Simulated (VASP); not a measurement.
Here is a VASP 6.6.1 calculation.

File INCAR:

```
PREC     = Accurate       # precision mode
ENCUT    = 600            # plane-wave cutoff, eV
EDIFF    = 1E-6           # SCF threshold, eV
ISMEAR   = 0              # smearing method
SIGMA    = 0.1            # smearing width, eV
LREAL    = F              # projectors in reciprocal space
LASPH    = T              # aspherical terms in the spheres
NELM     = 80             # most SCF steps
ALGO     = Normal         # electronic algorithm
ISIF     = 3              # what is computed and relaxed
LWAVE    = F              # write WAVECAR
LCHARG   = F              # write CHGCAR
GGA      = PE             # functional
IBRION   = 2              # ionic algorithm
NSW      = 100            # ionic steps
EDIFFG   = -0.01          # ionic threshold
```

The input KPOINTS:

```
Automatic mesh
0
Gamma
  12 12 8
```

Contents of POSCAR:

```
B2AsH2
1.0
    3.1453696259      0.0000000000      0.0000000000
    0.0000000000      3.1453696259      0.0000000000
    0.0000000000      0.0000000000      5.2793333177
B H As
2 2 1
Direct
    0.0000000000      0.0000000000      0.1415849702
    0.0000000000      0.0000000000      0.8584150298
    0.0000000000      0.5000000000      0.0000000000
    0.5000000000      0.0000000000      0.0000000000
    0.0000000000      0.0000000000      0.5000000000
```

Potentials or basis: VASP PAW PBE potentials, release 64 (B, H, As).

Command:

```sh
$ cat potpaw_PBE.64/B/POTCAR potpaw_PBE.64/H/POTCAR potpaw_PBE.64/As/POTCAR > POTCAR
$ mpirun -np 1 vasp_std > vasp.out
```

**Question.** What does it give for the relaxed cell?

**Answer.** a = 2.764 Å, b = 2.764 Å, c = 6.023 Å, α = 90.00°, β = 90.00°, γ = 90.00°.

**Question.** What does it give for the band gap on the k mesh?

**Answer.** Zero (an odd number of electrons rules out a gap without spin polarisation).

Step by step:
```
step  energy change (eV)  largest force (eV/Å)  pressure (GPa)  volume (Å³)
   1              0.0000                0.3216            0.57        52.23
   3             -0.0076                0.3541            0.08        52.45
   5             -0.0145                0.0634           -1.26        52.65
   7             -0.0164                0.0125           -1.12        52.45
   9             -0.0198                0.2422           -0.18        51.60
  11             -0.0209                0.0037            0.33        51.34
  13             -0.0225                0.0476            0.07        51.34
  15             -0.0241                0.0254           -0.39        51.31
  17             -0.0245                0.0615           -0.42        51.20
  19             -0.0255                0.0790            0.34        50.36
  21             -0.0265                0.2022            0.72        50.09
  23             -0.0266                0.2771            0.85        50.02
  25             -0.0269                0.3010            0.90        49.98
  27             -0.0283                0.4179            1.08        49.81
  29             -0.0303                0.5860            1.37        49.54
  31             -0.0422                0.5813            1.41        49.15
  33             -0.0311                1.4924            1.02        47.32
  35             -0.0540                1.0714            0.94        48.08
  37             -0.0626                0.9467           -0.12        47.77
  39             -0.0846                0.1353           -1.39        47.84
  41             -0.0861                0.0325           -1.37        47.72
  43             -0.0901                0.0958            0.38        46.60
  45             -0.0913                0.0299           -0.02        46.69
  47             -0.0941                0.1461           -0.25        46.32
  49             -0.0951                0.1251            0.02        45.63
  51             -0.0966                0.0550            0.14        45.89
  53             -0.0968                0.0005            0.18        45.93
  54             -0.0968                0.0017            0.01        46.02
```

Caveat: an odd number of electrons without spin polarisation forces a metal; a magnetic or distorted state may lie lower.

Time and hardware: the PBE cell relaxation behind this (5 atoms in its input) took 25 min of wall time on one MPI rank of Intel Xeon Platinum 8488C (Sapphire Rapids). The host was shared with other jobs.
